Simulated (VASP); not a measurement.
# Ge2TeO3 (P4/mmm) in VASP: notebook

The runs below take Ge2TeO3 through single point, with PBE.

All numbers are computed with VASP 6.6.1; they aren't measurements. Logs are shortened: lines on timing, memory, paths and dates and some standing lists are left out, and cuts for length are marked.

## 1. The cell of the first run

Symmetry: P4/mmm, No. 123, tetragonal system. The conventional cell has a = 4.415 Å, b = 4.415 Å, c = 5.818 Å, α = 90.00°, β = 90.00°, γ = 90.00°. Within 3.0 Å of Ge (site symmetry mmm) lie 2 Te at 2.21 Å and 2 O at 2.91 Å. Te (site symmetry 4/mmm) has 4 Ge at 2.21 Å within 2.9 Å. Within 3.0 Å of O (site symmetry mmm) lie 2 O at 2.21 Å and 2 Ge at 2.91 Å. Within 2.9 Å of O (site symmetry 4/mmm) lie 4 O at 2.21 Å.

The cell was generated, and may not be a known phase.

## 2. Single point, PBE

INCAR reads:

```
SYSTEM = Ge2TeO3
  PREC = Accurate
  ENCUT = 520
  EDIFF = 1E-7
  ISMEAR = 0
  SIGMA = 0.1
  LREAL = .FALSE.
  LASPH = .TRUE.
  NELM = 100
  ALGO = Normal
  ISIF = 2
  LWAVE = .FALSE.
  LCHARG = .TRUE.
  GGA = PE
  LELF = .TRUE.
  LVHAR = .TRUE.
  NBANDS = 35
```

KPOINTS reads:

```
Automatic mesh
0
G
  4 4 4
  0 0 0
```

POSCAR reads:

```
Ge2TeO3
1.0
    4.4148477300      0.0000000000      0.0000000000
    0.0000000000      4.4148477300      0.0000000000
    0.0000000000      0.0000000000      5.8175235500
Ge Te O
2 1 3
Direct
    0.5000000000      0.0000000000      0.0000000000
    0.0000000000      0.5000000000      0.0000000000
    0.5000000000      0.5000000000      0.0000000000
    0.5000000000      0.0000000000      0.5000000000
    0.0000000000      0.5000000000      0.5000000000
    0.0000000000      0.0000000000      0.5000000000
```

Potentials or basis: VASP PAW PBE potentials, release 64 (Ge_d, Te, O).

Launch:

```
$ cat potpaw_PBE.64/Ge_d/POTCAR potpaw_PBE.64/Te/POTCAR potpaw_PBE.64/O/POTCAR > POTCAR
$ mpirun -np 1 vasp_std > vasp.out
```

OUTCAR:

```text
SYSTEM = Ge2TeO3
   PREC = Accurate
   ENCUT = 520
   EDIFF = 1E-7
   ISMEAR = 0
   LREAL = .FALSE.
   LASPH = .TRUE.
   NELM = 100
   ISIF = 2
   GGA = PE

 ion  position               nearest neighbor table
   1  0.500  0.000  0.000-   3 2.21   3 2.21
   2  0.000  0.500  0.000-   3 2.21   3 2.21
   3  0.500  0.500  0.000-   1 2.21   2 2.21   1 2.21   2 2.21
   4  0.500  0.000  0.500-
   5  0.000  0.500  0.500-
   6  0.000  0.000  0.500-

  LATTYP: Found a simple tetragonal cell.
 ALAT       =     4.4148477300
 C/A-ratio  =     1.3177178253

  Lattice vectors:

 A1 = (   4.4148477300,   0.0000000000,   0.0000000000)
 A2 = (   0.0000000000,   4.4148477300,   0.0000000000)
 A3 = (   0.0000000000,   0.0000000000,   5.8175235500)

Analysis of symmetry for initial positions (statically):
=====================================================================
 Subroutine PRICEL returns:
 Original cell was already a primitive cell.

 Routine SETGRP: Setting up the symmetry group for a
 simple tetragonal supercell.

 Subroutine GETGRP returns: Found 16 space group operations
 (whereof 16 operations were pure point group operations)
 out of a pool of 16 trial point group operations.

The static configuration has the point symmetry D_4h.

Analysis of symmetry for dynamics (positions and initial velocities):
=====================================================================
 Subroutine PRICEL returns:
 Original cell was already a primitive cell.

 Routine SETGRP: Setting up the symmetry group for a
 simple tetragonal supercell.

 Subroutine GETGRP returns: Found 16 space group operations
 (whereof 16 operations were pure point group operations)
 out of a pool of 16 trial point group operations.

The dynamic configuration has the point symmetry D_4h.

 Subroutine INISYM returns: Found 16 space group operations
 (whereof 16 operations are pure point group operations),
 and found     1 'primitive' translations

----------------------------------------------------------------------------------------

                                     Primitive cell

  volume of cell :     113.3887

  direct lattice vectors                    reciprocal lattice vectors
     4.414847730  0.000000000  0.000000000     0.226508378  0.000000000  0.000000000
     0.000000000  4.414847730  0.000000000     0.000000000  0.226508378  0.000000000
     0.000000000  0.000000000  5.817523550     0.000000000  0.000000000  0.171894448

  length of vectors
     4.414847730  4.414847730  5.817523550     0.226508378  0.226508378  0.171894448

  position of ions in fractional coordinates (direct lattice)
     0.500000000  0.000000000  0.000000000
     0.000000000  0.500000000  0.000000000
     0.500000000  0.500000000  0.000000000
     0.500000000  0.000000000  0.500000000
     0.000000000  0.500000000  0.500000000
     0.000000000  0.000000000  0.500000000

  ion indices of the primitive-cell ions
   primitive index   ion index
                 1           1
                 2           2
                 3           3
                 4           4
                 5           5
                 6           6

----------------------------------------------------------------------------------------

 KPOINTS: Automatic mesh

Automatic generation of k-mesh.
 Grid dimensions read from file:
 generate k-points for:    4    4    4

 Generating k-lattice:

  Cartesian coordinates                     Fractional coordinates (reciprocal lattice)
     0.056627095  0.000000000  0.000000000     0.250000000  0.000000000  0.000000000
     0.000000000  0.056627095  0.000000000     0.000000000  0.250000000  0.000000000
     0.000000000  0.000000000  0.042973612     0.000000000  0.000000000  0.250000000

  Length of vectors
     0.056627095  0.056627095  0.042973612

  Shift w.r.t. Gamma in fractional coordinates (k-lattice)
     0.000000000  0.000000000  0.000000000

 Subroutine IBZKPT returns following result:
 ===========================================

 Found     18 irreducible k-points:

 Following reciprocal coordinates:
            Coordinates               Weight
  0.000000  0.000000  0.000000      1.000000
  0.250000  0.000000  0.000000      4.000000
  0.500000  0.000000  0.000000      2.000000
  0.250000  0.250000  0.000000      4.000000
  0.500000  0.250000  0.000000      4.000000
  0.500000  0.500000  0.000000      1.000000
[... 10 lines left out ...]
  0.500000  0.250000  0.500000      4.000000
  0.500000  0.500000  0.500000      1.000000
   k-points           NKPTS =     18   k-points in BZ     NKDIM =     18   number of bands    NBANDS=     35
   number of dos      NEDOS =    301   number of ions     NIONS =      6
   total plane-waves  NPLWV =  62208
   dimension x,y,z NGX =    36 NGY =   36 NGZ =   48
   dimension x,y,z NGXF=    72 NGYF=   72 NGZF=   96
   ions per type =               2   1   3
   NGX,Y,Z   is equivalent  to a cutoff of  13.56, 13.56, 13.72 a.u.
   NGXF,Y,Z  is equivalent  to a cutoff of  27.11, 27.11, 27.43 a.u.
 SYSTEM =  Ge2TeO3
   PREC   = accura    normal or accurate (medium, high low for compatibility)
   ISTART =      0    job   : 0-new  1-cont  2-samecut
   ICHARG =      2    charge: 1-file 2-atom 10-const
   ISPIN  =      1    spin polarized calculation?
   LNONCOLLINEAR =      F non collinear calculations
   LSORBIT =      F    spin-orbit coupling
   LASPH  =      T    aspherical Exc in radial PAW
   ENCUT  =  520.0 eV  38.22 Ry    6.18 a.u.   8.21  8.21 10.82*2*pi/ulx,y,z
   NELM   =    100;   NELMIN=  2; NELMDL= -5     # of ELM steps
   EDIFF  = 0.1E-06   stopping-criterion for ELM
   LREAL  =      F    real-space projection
   EDIFFG = 0.1E-05   stopping-criterion for IOM
   NSW    =      0    number of steps for IOM
   IBRION =     -1    ionic relax: 0-MD 1-quasi-New 2-CG
   NFREE  =      0    steps in history (QN), initial steepest desc. (CG)
   ISIF   =      2    stress and relaxation
   ISYM   =      2    0-nonsym 1-usesym 2-fastsym
   POTIM  = 0.5000    time-step for ionic-motion
   TEBEG  =    0.0;   TEEND  =   0.0 temperature during run
   PSTRESS=    0.0 pullay stress
   NELECT =      52.0000    total number of electrons
   NUPDOWN=      -1.0000    fix difference up-down
   EMIN   =  10.00;   EMAX   =-10.00  energy-range for DOS
   EFERMI =   0.00;   METHOD = LEGACY
   ISMEAR =     0;   SIGMA  =   0.10  broadening in eV -4-tet -1-fermi 0-gaus
   EFERMI_NEDOS =   21; number of points for ismear=-14 and -15
   IALGO  =     38    algorithm
   IMIX   =      4    mixing-type and parameters
     AMIX     =   0.40;   BMIX     =  1.00
     AMIX_MAG =   1.60;   BMIX_MAG =  1.00
  volume/ion in A,a.u.               =      18.90       127.53
  Fermi-wavevector in a.u.,A,eV,Ry     =   1.262465  2.385713 21.685215  1.593818
  Thomas-Fermi vector in A             =   2.395872
   LORBIT       =      0    0 simple, 1 ext, 2 COOP (PROOUT), +10 PAW based schemes
   GGA     = PE    functional components
   LHFCALC =     F    Hartree Fock is set to
   AEXX    =    0.0000 exact exchange contribution
   IVDW    =     0    specifies the selected vdW correction
   LEPSILON=     F    determine dielectric tensor
   LRPA    =     F    only Hartree local field effects (RPA)
 non-spin polarized calculation
 Gauss-broadening in eV      SIGMA  =   0.10
  energy-cutoff  :      520.00
  volume of cell :      113.39
 maximum number of plane-waves:      3081
 NGX is ok and might be reduce to    36

 number of electron      52.0000011 magnetization

 Free energy of the ion-electron system (eV)
  ---------------------------------------------------
  ext. energy  EPLUGINS =         0.00000000
  ---------------------------------------------------
  free energy    TOTEN  =       -13.38819341 eV

  energy without entropy =      -13.34857504  energy(sigma->0) =      -13.36838422

 E-fermi :   2.7503     XC(G=0):  -9.4439

 val. band max:        2.7347649879   @ k =   0.5000   0.0000   0.5000
 cond. band min:       2.7655836200   @ k =   0.5000   0.0000   0.2500
 fundamental gap:      0.0308186320
 Fermi energy:         2.7503338076

 k-point     1 :       0.0000    0.0000    0.0000
  band No.  band energies     occupation
      1     -22.9494      2.00000
      2     -22.7408      2.00000
      3     -22.6884      2.00000
      4     -22.6588      2.00000
      5     -22.6588      2.00000
      6     -22.5818      2.00000
[... 27 lines left out ...]
     34       8.9227      0.00000
     35       9.1097      0.00000

 k-point     2 :       0.2500    0.0000    0.0000
  band No.  band energies     occupation
      1     -22.9210      2.00000
      2     -22.7734      2.00000
      3     -22.6759      2.00000
      4     -22.6633      2.00000
      5     -22.6584      2.00000
      6     -22.6004      2.00000
[... 27 lines left out ...]
     34       9.4188      0.00000
     35      10.8808      0.00000

 k-point     3 :       0.5000    0.0000    0.0000
  band No.  band energies     occupation
      1     -22.8530      2.00000
      2     -22.8457      2.00000
      3     -22.6678      2.00000
      4     -22.6581      2.00000
      5     -22.6464      2.00000
      6     -22.6360      2.00000
[... 27 lines left out ...]
     34       9.8821      0.00000
     35      10.4513      0.00000
[... 495 lines left out ...]
 k-point    17 :       0.5000    0.2500    0.5000
  band No.  band energies     occupation
      1     -22.8561      2.00000
      2     -22.8526      2.00000
      3     -22.6773      2.00000
      4     -22.6534      2.00000
      5     -22.6457      2.00000
      6     -22.6408      2.00000
[... 27 lines left out ...]
     34      10.3136      0.00000
     35      11.2200      0.00000

 k-point    18 :       0.5000    0.5000    0.5000
  band No.  band energies     occupation
      1     -22.8593      2.00000
      2     -22.8593      2.00000
      3     -22.6843      2.00000
      4     -22.6511      2.00000
      5     -22.6452      2.00000
      6     -22.6452      2.00000
[... 27 lines left out ...]
     34       9.2592      0.00000
     35       9.3532      0.00000

------------------------ aborting loop because EDIFF is reached ----------------------------------------

  FORCE on cell =-STRESS in cart. coord.  units (eV):
  Direction    XX          YY          ZZ          XY          YZ          ZX
  --------------------------------------------------------------------------------------
  -------------------------------------------------------------------------------------
  Total       31.9562245     31.9562245    -14.0776040      0.0000000      0.0000000      0.0000000
  in kB      451.5402178    451.5402178   -198.9160011      0.0000000      0.0000000      0.0000000
  external PRESSURE =     234.7214782 kB  Pullay stress =       0.0000000 kB

 VOLUME and BASIS-vectors are now :
 -----------------------------------------------------------------------------
  energy-cutoff  :      520.00
  volume of cell :      113.39
      direct lattice vectors                 reciprocal lattice vectors
     4.414847730  0.000000000  0.000000000     0.226508378  0.000000000  0.000000000
     0.000000000  4.414847730  0.000000000     0.000000000  0.226508378  0.000000000
     0.000000000  0.000000000  5.817523550     0.000000000  0.000000000  0.171894448

 POSITION                                       TOTAL-FORCE (eV/Angst)
 -----------------------------------------------------------------------------------
      2.20742      0.00000      0.00000         0.000000      0.000000      0.000000
      0.00000      2.20742      0.00000         0.000000      0.000000      0.000000
      2.20742      2.20742      0.00000         0.000000      0.000000      0.000000
      2.20742      0.00000      2.90876         0.000000      0.000000      0.000000
      0.00000      2.20742      2.90876         0.000000      0.000000      0.000000
      0.00000      0.00000      2.90876         0.000000      0.000000      0.000000
 -----------------------------------------------------------------------------------
    total drift:                                0.000000     -0.000000     -0.000000

  FREE ENERGIE OF THE ION-ELECTRON SYSTEM (eV)
  ---------------------------------------------------
  free  energy   TOTEN  =       -13.3881934062 eV

  energy  without entropy=      -13.3485750379  energy(sigma->0) =      -13.36838422
```

Wall time 3.4 min (1 thread of Oxide Virtual Turin-like, shared host); peak memory 0.24 GiB.

What came out:

| Item | Value |
| --- | --- |
| Free energy | -13.3882 eV |
| Pressure | 23.5 GPa |
| Band gap on the k mesh | zero (bands 26 and 27 overlap by 0.28 eV) |

Stress tensor (GPa, compression positive):
```
 45.15   0.00   0.00
  0.00  45.15   0.00
  0.00   0.00 -19.89
```

Levels at points of the mesh, in eV from the Fermi level:
```tsv
k point	band 23	band 24	band 25	band 26	band 27	band 28	band 29	band 30
(0.00, 0.00, 0.00)	-1.32	-0.28	-0.28	0.23	2.03	2.03	2.22	2.22
(0.50, 0.00, 0.00)	-0.57	-0.49	-0.37	-0.36	-0.04	0.39	1.81	2.19
(0.50, 0.50, 0.00)	-0.78	-0.78	-0.56	-0.31	0.15	1.99	1.99	2.28
(0.00, 0.00, 0.50)	-0.53	-0.31	-0.31	0.03	1.98	1.98	2.20	2.20
(0.50, 0.00, 0.50)	-0.61	-0.58	-0.56	-0.45	-0.02	0.14	0.79	2.19
(0.50, 0.50, 0.50)	-0.69	-0.66	-0.65	-0.31	0.17	0.40	0.40	2.23
```

Caveat: the stress differs along the axes, from -20 to 45 GPa; semilocal functionals underestimate gaps, and a narrow one can read as zero; spin-orbit coupling is left out, which moves the levels of the heavy elements.

## 3. Single point, PBE

This run uses another cell than the first one, of 19.67 Å³/atom.

INCAR reads:

```
SYSTEM = Ge2TeO3
ALGO = Normal ; EDIFF = 1E-6
ENCUT = 520 ; GGA = PE
ISIF = 2 ; ISMEAR = 0
LASPH = .TRUE. ; LCHARG = .FALSE.
LREAL = .FALSE. ; LWAVE = .FALSE.
NBANDS = 35 ; NELM = 60
PREC = Accurate ; SIGMA = 0.1
```

KPOINTS reads:

```
k-points
0
G
  4 4 4
  0 0 0
```

POSCAR, as its differences from that of step 2:

```diff
@@ -2,5 +2,5 @@
 1.0
-    4.4148477300      0.0000000000      0.0000000000
-    0.0000000000      4.4148477300      0.0000000000
-    0.0000000000      0.0000000000      5.8175235500
+    5.7143844123      0.0000000000      0.0000000000
+    0.0000000000      5.7143844123      0.0000000000
+    0.0000000000      0.0000000000      3.6139508349
 Ge Te O
```

Potentials or basis: VASP PAW PBE potentials, release 64 (Ge_d, Te, O).

Launch:

```
$ cat potpaw_PBE.64/Ge_d/POTCAR potpaw_PBE.64/Te/POTCAR potpaw_PBE.64/O/POTCAR > POTCAR
$ mpirun -np 1 vasp_std > vasp.out
```

Wall time 2.8 min (1 thread of Oxide Virtual Turin-like, shared host); peak memory 0.21 GiB.

The run converged. Its results:

* Free energy: -25.8051 eV
* Pressure: 0.1 GPa
* Band gap on the k mesh: zero (bands 26 and 27 overlap by 0.50 eV)

Stress tensor (GPa, compression positive):
```
0.17 0.00 0.00
0.00 0.17 0.00
0.00 0.00 0.07
```

Levels at points of the mesh, in eV from the Fermi level:
```
           k point  band 23  band 24  band 25  band 26  band 27  band 28  band 29  band 30
(0.00, 0.00, 0.00)    -1.02    -1.02    -0.03     0.01     0.01     1.16     3.86     3.86
(0.50, 0.00, 0.00)    -1.04    -0.38    -0.04    -0.02     0.45     1.05     3.06     3.16
(0.50, 0.50, 0.00)    -0.49    -0.49    -0.06     0.46     0.46     0.95     1.94     3.14
(0.00, 0.00, 0.50)    -2.85    -0.95     0.10     0.10     1.65     1.65     1.74     1.84
(0.50, 0.00, 0.50)    -1.67    -0.89    -0.37     0.09     0.98     1.46     1.75     2.23
(0.50, 0.50, 0.50)    -1.66    -1.14    -0.43    -0.43     0.99     1.35     2.24     2.75
```

Caveat: the k points lie up to 0.43 Å⁻¹ apart; semilocal functionals underestimate gaps, and a narrow one can read as zero; spin-orbit coupling is left out, which moves the levels of the heavy elements.

## 4. Single point, PBE

This run uses another cell than the first one, of 19.53 Å³/atom.

INCAR reads:

```
SYSTEM = Ge2TeO3
  ALGO = Normal
  EDIFF = 1E-6
  ENCUT = 520
  GGA = PE
  ISIF = 2
  ISMEAR = 0
  LASPH = .TRUE.
  LCHARG = .TRUE.
  LELF = .TRUE.
  LREAL = .FALSE.
  LVHAR = .TRUE.
  LWAVE = .FALSE.
  NBANDS = 35
  NELM = 100
  PREC = Accurate
  SIGMA = 0.1
```

KPOINTS reads:

```
k-points
0
G
  4 4 6
  0 0 0
```

POSCAR, as its differences from that of step 3:

```diff
@@ -2,5 +2,5 @@
 1.0
-    5.7143844123      0.0000000000      0.0000000000
-    0.0000000000      5.7143844123      0.0000000000
-    0.0000000000      0.0000000000      3.6139508349
+    5.7000522071      0.0000000000      0.0000000000
+    0.0000000000      5.7000522071      0.0000000000
+    0.0000000000      0.0000000000      3.6067226422
 Ge Te O
```

Launch:

```
$ cat potpaw_PBE.64/Ge_d/POTCAR potpaw_PBE.64/Te/POTCAR potpaw_PBE.64/O/POTCAR > POTCAR
$ mpirun -np 1 vasp_std > vasp.out
```

Run time: 3.3 min. Hardware: 1 thread of Oxide Virtual Turin-like, shared host; peak memory 0.22 GiB.

It converged, with:

| Quantity | Value |
| --- | --- |
| Free energy | -25.7298 eV |
| Pressure | -0.1 GPa |
| Band gap on the k mesh | zero (bands 26 and 27 overlap by 0.50 eV) |

Levels at points of the mesh, in eV from the Fermi level:
| k point | band 22 | band 23 | band 24 | band 25 | band 26 | band 27 | band 28 | band 29 | band 30 | band 31 |
| --- | --- | --- | --- | --- | --- | --- | --- | --- | --- | --- |
| (0.00, 0.00, 0.00) | -4.03 | -1.18 | -1.18 | -0.01 | 0.01 | 0.01 | 1.12 | 3.73 | 3.73 | 4.88 |
| (0.50, 0.00, 0.00) | -3.68 | -1.20 | -0.36 | -0.03 | -0.02 | 0.37 | 1.01 | 2.92 | 3.02 | 3.18 |
| (0.50, 0.50, 0.00) | -3.55 | -0.47 | -0.47 | -0.04 | 0.38 | 0.38 | 0.91 | 1.78 | 2.99 | 3.12 |
| (0.00, 0.00, 0.50) | -3.06 | -2.97 | -0.98 | 0.11 | 0.11 | 1.49 | 1.49 | 1.54 | 1.69 | 6.25 |
| (0.50, 0.00, 0.50) | -2.17 | -1.80 | -0.92 | -0.34 | 0.10 | 0.82 | 1.29 | 1.60 | 2.10 | 3.48 |
| (0.50, 0.50, 0.50) | -1.79 | -1.79 | -1.27 | -0.40 | -0.40 | 0.84 | 1.28 | 2.12 | 2.59 | 3.32 |

Caveat: spin-orbit coupling is left out, which moves the levels of the heavy elements.

## 5. The runs side by side

| cell | k mesh | gap on the mesh (eV) | pressure (GPa) |
| --- | --- | --- | --- |
| a = 4.415, b = 4.415, c = 5.818 Å, 6 atoms | 4 × 4 × 4 | none | 23.5 |
| a = 5.714, b = 5.714, c = 3.614 Å, 6 atoms | 4 × 4 × 4 | none | 0.1 |
| a = 5.700, b = 5.700, c = 3.607 Å, 6 atoms | 4 × 4 × 6 | none | -0.1 |

Alike in all rows: task single point; level PBE; potentials or basis VASP PAW PBE potentials, release 64 (Ge_d, Te, O); no spin polarisation; cutoff (eV) 520; smearing gaussian 0.1 eV.

Caveats: some runs use coarse meshes; spin-orbit coupling is left out, which moves the levels of the heavy elements; semilocal functionals underestimate gaps, and a narrow one can read as zero (at least some runs); the stress differs along the axes, from -20 to 45 GPa (at least some runs).

Absolute energies hang on the potentials; compare differences alone.

The gap in the log of VASP goes by the Fermi energy; the results here count the filled bands.